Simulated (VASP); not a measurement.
# Y3As2 (an interface model) in VASP: single point with PBE+D3(BJ)

Aim: the single point of Y3As2 (an interface model) with PBE+D3(BJ).

Everything below comes from runs of VASP 6.6.1. Logs are shortened: lines on timing, memory, paths and dates and some standing lists are left out, and cuts for length are marked.

## 1. The cell of the first run

The cell holds layers of an interface, 5 atoms: a = 3.571 Å, b = 3.571 Å, c = 23.918 Å, α = 90.00°, β = 90.00°, γ = 120.00°.

## 2. Single point, PBE+D3(BJ)

INCAR reads:

```
SYSTEM = Y3As2
PREC = Accurate
ENCUT = 400
EDIFF = 1E-6
ISMEAR = 1
SIGMA = 0.1
LREAL = .FALSE.
LASPH = .TRUE.
NELM = 120
ALGO = Normal
ISIF = 2
LWAVE = .FALSE.
LCHARG = .FALSE.
LDIPOL = .TRUE.
IDIPOL = 3
DIPOL = 0.5 0.5 0.518
GGA = PE
IVDW = 12
NBANDS = 30
GGA_COMPAT = .FALSE.
NELMDL = -8
```

KPOINTS reads:

```
regular mesh
0
G
  8 8 1
  0 0 0
```

POSCAR reads:

```
Y3As2
1.0
    3.5708955110      0.0000000000      0.0000000000
   -1.7854477555      3.0924862268      0.0000000000
    0.0000000000      0.0000000000     23.9178377607
Y As
3 2
Direct
    0.6666666667      0.3333333333      0.2926685961
    0.3333333333      0.6666666667      0.4081152636
    0.6666666667      0.3333333333      0.5279379277
    0.6666666667      0.3333333333      0.6503508264
    0.0000000000      1.0000000000      0.7089124366
```

Potentials or basis: VASP PAW PBE potentials, release 64 (Y_sv, As).

The run is started by

```console
> cat potpaw_PBE.64/Y_sv/POTCAR potpaw_PBE.64/As/POTCAR > POTCAR
> mpirun -np 1 vasp_std > vasp.out
```

OUTCAR:

```text
SYSTEM = Y3As2
   PREC = Accurate
   ENCUT = 400
   EDIFF = 1E-6
   ISMEAR = 1
   LREAL = .FALSE.
   LASPH = .TRUE.
   NELM = 120
   ISIF = 2
   GGA = PE
   IVDW = 12
   NELMDL = -8
 IVDW          = 12

 ion  position               nearest neighbor table
   1  0.667  0.333  0.293-   2 3.45   2 3.45   2 3.45
   2  0.333  0.667  0.408-   1 3.45   1 3.45   1 3.45   3 3.53   3 3.53   3 3.53
   3  0.667  0.333  0.528-   4 2.93   2 3.53   2 3.53   2 3.53
   4  0.667  0.333  0.650-   5 2.49   5 2.49   5 2.49   3 2.93
   5  0.000  0.000  0.709-   4 2.49   4 2.49   4 2.49

  LATTYP: Found a hexagonal cell.
 ALAT       =     3.5708955110
 C/A-ratio  =     6.6979942950

  Lattice vectors:

 A1 = (   3.5708955110,   0.0000000000,   0.0000000000)
 A2 = (  -1.7854477555,   3.0924862268,   0.0000000000)
 A3 = (   0.0000000000,   0.0000000000,  23.9178377607)

Analysis of symmetry for initial positions (statically):
=====================================================================
 Subroutine PRICEL returns:
 Original cell was already a primitive cell.

 Routine SETGRP: Setting up the symmetry group for a
 hexagonal supercell.

 Subroutine GETGRP returns: Found  6 space group operations
 (whereof  6 operations were pure point group operations)
 out of a pool of 24 trial point group operations.

The static configuration has the point symmetry C_3v.

Analysis of symmetry for dynamics (positions and initial velocities):
=====================================================================
 Subroutine PRICEL returns:
 Original cell was already a primitive cell.

 Routine SETGRP: Setting up the symmetry group for a
 hexagonal supercell.

 Subroutine GETGRP returns: Found  6 space group operations
 (whereof  6 operations were pure point group operations)
 out of a pool of 24 trial point group operations.

The dynamic configuration has the point symmetry C_3v.

 Subroutine INISYM returns: Found  6 space group operations
 (whereof  6 operations are pure point group operations),
 and found     1 'primitive' translations

----------------------------------------------------------------------------------------

                                     Primitive cell

  volume of cell :     264.1234

  direct lattice vectors                    reciprocal lattice vectors
     3.570895511  0.000000000  0.000000000     0.280041798  0.161682208  0.000000000
    -1.785447755  3.092486227  0.000000000     0.000000000  0.323364415  0.000000000
     0.000000000  0.000000000 23.917837761     0.000000000  0.000000000  0.041809799

  length of vectors
     3.570895511  3.570895511 23.917837761     0.323364415  0.323364415  0.041809799

[... 83 lines left out ...]
   NUPDOWN=      -1.0000    fix difference up-down
   EMIN   =  10.00;   EMAX   =-10.00  energy-range for DOS
   EFERMI =   0.00;   METHOD = LEGACY
   ISMEAR =     1;   SIGMA  =   0.10  broadening in eV -4-tet -1-fermi 0-gaus
   EFERMI_NEDOS =   21; number of points for ismear=-14 and -15
   IALGO  =     38    algorithm
   IMIX   =      4    mixing-type and parameters
     AMIX     =   0.40;   BMIX     =  1.00
     AMIX_MAG =   1.60;   BMIX_MAG =  1.00
  volume/ion in A,a.u.               =      52.82       356.48
  Fermi-wavevector in a.u.,A,eV,Ry     =   0.893913  1.689251 10.872156  0.799081
  Thomas-Fermi vector in A             =   2.016051
   LORBIT       =      0    0 simple, 1 ext, 2 COOP (PROOUT), +10 PAW based schemes
   GGA     = PE    functional components
   LHFCALC =     F    Hartree Fock is set to
   AEXX    =    0.0000 exact exchange contribution
   IVDW    =    12    specifies the selected vdW correction
   LEPSILON=     F    determine dielectric tensor
   LRPA    =     F    only Hartree local field effects (RPA)
 non-spin polarized calculation
 Methfessel and Paxton  Order N= 1 SIGMA  =   0.10
  energy-cutoff  :      400.00
  volume of cell :      264.12
 maximum number of plane-waves:      4824
 NGX is ok and might be reduce to    24
   NGX = 11   NGY = 11   NGZ = 79

 dipolmoment           0.000000      0.000000     -0.107298 electrons x Angstroem

 number of electron      42.9999996 magnetization

 dipolmoment           0.000000      0.000000      0.065503 electrons x Angstroem

 Free energy of the ion-electron system (eV)
  ---------------------------------------------------
  ext. energy  EPLUGINS =         0.00000000
  ---------------------------------------------------
  free energy    TOTEN  =       -27.77674650 eV

  energy without entropy =      -27.78079751  energy(sigma->0) =      -27.77809684

 E-fermi :   0.3177     XC(G=0):  -5.7626

 val. band max:        0.2906215529   @ k =   0.3750   0.2500   0.0000
 cond. band min:       0.3253503145   @ k =   0.2500   0.0000   0.0000
 fundamental gap:      0.0347287616
 Fermi energy:         0.3176595391

 k-point     1 :       0.0000    0.0000    0.0000
  band No.  band energies     occupation
      1     -42.6377      2.00000
      2     -42.4619      2.00000
      3     -42.0305      2.00000
      4     -22.7475      2.00000
      5     -22.5279      2.00000
      6     -22.3744      2.00000
[... 319 lines left out ...]
     29       2.7436      0.00000
     30       3.1188      0.00000

------------------------ aborting loop because EDIFF is reached ----------------------------------------

 vacuum level on the upper side and lower side of the slab       (xc-potential included)         0.209        -0.859

 Edisp (eV)   -1.46636

 E8    (eV) :    -0.7334

  FORCE on cell =-STRESS in cart. coord.  units (eV):
  Direction    XX          YY          ZZ          XY          YZ          ZX
  --------------------------------------------------------------------------------------
  -------------------------------------------------------------------------------------
  Total      -0.24935    -0.24935    -0.15410    -0.00000    -0.00000     0.00000
  in kB      -1.51254    -1.51254    -0.93479    -0.00000    -0.00000     0.00000
  external pressure =       -1.32 kB  Pullay stress =        0.00 kB

 VOLUME and BASIS-vectors are now :
 -----------------------------------------------------------------------------
  energy-cutoff  :      400.00
  volume of cell :      264.12
      direct lattice vectors                 reciprocal lattice vectors
     3.570895511  0.000000000  0.000000000     0.280041798  0.161682208  0.000000000
    -1.785447755  3.092486227  0.000000000     0.000000000  0.323364415  0.000000000
     0.000000000  0.000000000 23.917837761     0.000000000  0.000000000  0.041809799

 POSITION                                       TOTAL-FORCE (eV/Angst)
 -----------------------------------------------------------------------------------
      1.78545      1.03083      7.00000         0.000000      0.000000     -0.006691
     -0.00000      2.06166      9.76123         0.000000     -0.000000      0.051636
      1.78545      1.03083     12.62713        -0.000000      0.000000     -0.024888
      1.78545      1.03083     15.55499         0.000000     -0.000000     -0.066847
      0.00000      0.00000     16.95565         0.000000     -0.000000      0.046790
 -----------------------------------------------------------------------------------
    total drift:                               -0.000000      0.000000      0.001581

  FREE ENERGIE OF THE ION-ELECTRON SYSTEM (eV)
  ---------------------------------------------------
  free  energy   TOTEN  =       -29.2431095984 eV

  energy  without entropy=      -29.2471606042  energy(sigma->0) =      -29.24445993

 vacuum level on the upper side and lower side of the slab         4.311         3.204
```

Wall time 5.8 min (1 thread of Intel Xeon 8481C, shared host); peak memory 0.32 GiB.

What came out:

```yaml
Free_energy: -29.2431 eV
Largest_force: 0.067 eV/Å
Band_gap_on_the_k_mesh: zero (an odd number of electrons rules out a gap without spin polarisation)
Dispersion_energy_per_atom: -0.293 eV
```

Forces on the atoms (eV/Å):
```
Y    0.000  0.000 -0.007
Y    0.000  0.000  0.052
Y    0.000  0.000 -0.025
As   0.000  0.000 -0.067
As   0.000  0.000  0.047
```

Levels at points of the mesh, in eV from the Fermi level:
| k point | band 19 | band 20 | band 21 | band 22 | band 23 | band 24 | band 25 | band 26 |
| --- | --- | --- | --- | --- | --- | --- | --- | --- |
| (0.00, 0.00, 0.00) | -1.06 | -1.06 | 0.14 | 0.85 | 0.97 | 1.65 | 1.66 | 1.66 |
| (0.50, 0.00, 0.00) | -1.48 | -1.21 | -0.47 | -0.17 | 0.31 | 0.69 | 0.75 | 1.55 |

The gap in the log of VASP goes by the Fermi energy; the results here count the filled bands.